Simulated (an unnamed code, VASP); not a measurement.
**P: VASP beside the unnamed code**

The input INCAR:

```
ALGO = Normal
EDIFF = 1E-7
EDIFFG = -0.05
ENCUT = 500
GGA = PE
GGA_COMPAT = F
IBRION = 2
ISIF = 3
ISMEAR = 0
LASPH = T
LCHARG = F
LREAL = F
LWAVE = F
NELM = 120
NELMIN = 4
NSW = 80
PREC = Accurate
SIGMA = 0.1
```

KPOINTS

```
k-points
0
Gamma
  8 8 8
```

POSCAR

```
P
1.0
    2.6146217088      0.0000000000      0.0000000000
    0.0000000000      2.6146217088      0.0000000000
    0.0000000000      0.0000000000      2.6146217088
P
1
Direct
    0.0000000000      0.0000000000      0.0000000000
```

Input for the unnamed code:

```yaml
crystal:
  lattice:
    - [2.6146217088, 0.0, 0.0]
    - [0.0, 2.6146217088, 0.0]
    - [0.0, 0.0, 2.6146217088]
  atoms:
    - { symbol: P, position: [0.0, 0.0, 0.0] }
basis:
  ecutwfc: 420
kpoints:
  mp_grid: { grid: [8, 8, 8] }
hamiltonian:
  xc: pbe
scf:
  occupations: { method: gaussian, width: 0.1 }
output:
  forces: true
  stress: true
  eigenvalues: true
relax:
  adjacent_minimum: "off"
  f_tol: 0.05
  max_steps: 60
  cell: { stress_tol: 0.5 }
```

Alike in both runs: task relaxation of cell and atoms; functional PBE; k mesh 8 × 8 × 8; occupations gaussian, width 0.1 eV; no spin polarisation.

|  | VASP | unnamed code |
| --- | --- | --- |
| version | VASP 6.6.1 | unnamed code |
| potentials or method | VASP PAW PBE potentials, release 64 (P) | scalar-relativistic, plane waves, PAW |
| plane-wave cutoff (eV) | 500 | 420 |
| valence electrons in the cell | 5 | 5 |

The unnamed code gave:

| Quantity | Value |
| --- | --- |
| gap on the k mesh at the Fermi level, each at its own relaxed structure (eV) | none |
| relaxed volume (Å³/atom) | 14.59 |
| relaxed length of the cell vector where the two differ most in proportion (Å) | 2.443 |

Question: Estimate VASP's values.

Answer: gap on the k mesh at the Fermi level, each at its own relaxed structure (eV): none; relaxed volume (Å³/atom): 14.55; relaxed length of the cell vector where the two differ most in proportion (Å): 2.441.

A gap of «none» marks a metal or a gap that the smearing closes.

Noted on VASP's run: the volume moved by over 15 %.

Time and hardware:

|  | VASP | unnamed code |
| --- | --- | --- |
| wall time | not given | 2.9 s |
| run on | 1 core | 1 thread |
| processor | Intel Xeon 8259CL | Intel Xeon Platinum 8488C (Sapphire Rapids) |
| launch command | `mpirun -np 1 vasp_std > vasp.out` | `dft run input.yaml --threads 1 --pin off --max-ram 2560MiB --backend cpu --events-out ev --progress --plain --runs-dir out` |

Each time is that of a single run on a shared host, so it is rough. The unnamed code's time covers its whole relaxation, of 5 steps. The unnamed code was a development build.
